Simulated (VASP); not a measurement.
**CdP: single point with PBE**

CdP:

```
Cd P
1.0
     4.38118    0.00000    0.00000
     0.00000    4.38118    0.00000
     0.00000    0.00000    4.14024
Cd P
2 2
Direct
  0.01341 0.50407 0.49287
  0.47225 0.97302 0.49691
  0.01880 0.06452 0.98818
  0.53496 0.51894 0.05027
```

| Property | Result |
| --- | --- |
| Program | VASP 6.6.1 |
| Task | single point |
| Functional | PBE |
| Potentials or basis | VASP PAW PBE potentials, release 64 (Cd, P) |
| Cutoff | 400 eV |
| k mesh | 3 × 3 × 4 |
| Occupations | methfessel-paxton, width 0.15 eV |
| Spin | no spin polarisation |
| Dipole correction | no |
| Further INCAR settings | ALGO = Normal; EDIFF = 1e-06; NBANDS = 25 |

* Pressure: 0.1 GPa
* Largest force: 0.499 eV/Å
* Band gap on the k mesh: zero (bands 17 and 18 overlap by 1.14 eV)

Forces on the atoms (eV/Å):
```
Cd  -0.310 -0.137  0.177
Cd   0.315  0.207  0.206
P   -0.117 -0.053 -0.482
P    0.113 -0.018  0.099
```

Stress tensor (GPa, compression positive):
```
 0.36 -0.14  0.27
-0.14  1.46  1.11
 0.27  1.11 -1.47
```

Levels at points of the mesh, in eV from the Fermi level:
```tsv
k point	band 14	band 15	band 16	band 17	band 18	band 19	band 20	band 21
(0.00, 0.00, 0.00)	-3.60	-2.97	-1.68	0.05	0.50	1.41	1.71	5.21
(0.00, 0.00, 0.50)	-2.35	-2.13	-0.79	0.72	0.99	1.77	2.52	2.75
```

It took 41 s on 1 thread of Intel Xeon 8259CL, on a shared host, peak memory 0.14 GiB.

Caveat: the k points lie up to 0.48 Å⁻¹ apart, too coarse for converged energies and pressures of a metal.
